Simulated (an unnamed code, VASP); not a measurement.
**HfTe6Mo: VASP beside the unnamed code**

```
Hf Te Mo
1.0
     4.28647    2.47479    3.51846
    -4.28647    2.47479    3.51846
     0.00000   -4.94959    3.51846
Hf Te Mo
1 6 1
Direct
  0.50000 0.50000 0.50000
  0.00000 0.00000 0.50000
  0.50000 0.00000 0.00000
  0.00000 0.50000 0.00000
  0.50000 0.50000 0.00000
  0.00000 0.50000 0.50000
  0.50000 0.00000 0.50000
  0.00000 0.00000 0.00000
```

Alike in both runs: functional PBE; k mesh 3 × 3 × 3; occupations gaussian, width 0.2 eV; no spin polarisation.

The unnamed code relaxed the structure, and its values are those at the end. VASP's run is a single point on that final structure, the one shown.

```csv
,VASP,unnamed code
version,VASP 6.6.1,unnamed code
potentials or method,"VASP PAW PBE potentials, release 64 (Hf_pv, Te, Mo_sv)","scalar-relativistic, plane waves, PAW"
plane-wave cutoff (eV),500,420
valence electrons in the cell,60,136
```

```csv
,VASP,unnamed code,unnamed code less VASP
gap on the k mesh at the Fermi level (eV),none,none,-
pressure (GPa),-0.5,-0.4,+0.08
```

A gap of «none» marks a metal or a gap that the smearing closes. The functional is the same, so the differences come from potentials, cutoffs and numerics. VASP's potentials hold 60 valence electrons a cell and the unnamed code's 136, so a difference there can come from the potentials and not from the codes.

Spin-orbit coupling is off throughout.

Time and hardware:

|  | VASP | unnamed code |
| --- | --- | --- |
| wall time | not given | 36 s |
| run on | 1 core | 1 thread |
| processor | Intel Xeon 8259CL | Intel Xeon Platinum 8259CL (Skylake/Cascade Lake) |
| launch command | `mpirun -np 1 vasp_std > vasp.out` | `dft run input.yaml --threads 1 --pin off --max-ram 2560MiB --backend cpu --events-out ev --progress --plain --runs-dir out` |

Each run was timed once on a host shared with other jobs, which can slow it. The unnamed code's time covers its whole relaxation, of 4 steps. The unnamed code was a development build. These times show the scale of the cost.
